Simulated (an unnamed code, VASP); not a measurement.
## One calculation of Ca, two programs

```
CELL_PARAMETERS angstrom
3.85154 0.00000 0.00000
-1.92577 3.33553 0.00000
0.00000 0.00000 12.66961
ATOMIC_POSITIONS crystal
Ca 0.00000 0.00000 0.00000
Ca 0.33333 0.66667 0.25000
Ca 0.00000 0.00000 0.50000
Ca 0.66667 0.33333 0.75000
```

Alike in both runs: functional PBEsol; k mesh 12 × 12 × 4; occupations gaussian, width 0.1 eV; no spin polarisation.

The unnamed code relaxed the structure, and its values are those at the end. VASP's run is a single point on that final structure, the one shown.

|  | VASP | unnamed code |
| --- | --- | --- |
| version | VASP 6.6.1 | unnamed code |
| potentials or method | VASP PAW PBE potentials, release 64 (Ca_sv) | scalar-relativistic, plane waves, PAW |
| plane-wave cutoff (eV) | 520 | 420 |
| valence electrons in the cell | 40 | 40 |

```tsv
	VASP	unnamed code	unnamed code less VASP
gap on the k mesh at the Fermi level (eV)	none	none	-
pressure (GPa)	0.0	0.0	-0.01
```

VASP's potentials were made for PBE, not for PBEsol. A gap of «none» marks a metal or a gap that the smearing closes.

Run times:

- unnamed code: 7.9 s of wall time on 1 thread of an AMD EPYC 9R45 (Zen 5), started by `dft run input.yaml --threads 1 --pin off --max-ram 2560MiB --backend cpu --events-out ev --progress --plain --runs-dir out`.

Each time is that of a single run on a shared host, so it is rough. The unnamed code's time covers its whole relaxation, of 3 steps. The unnamed code was a development build. These times show the scale of the cost.
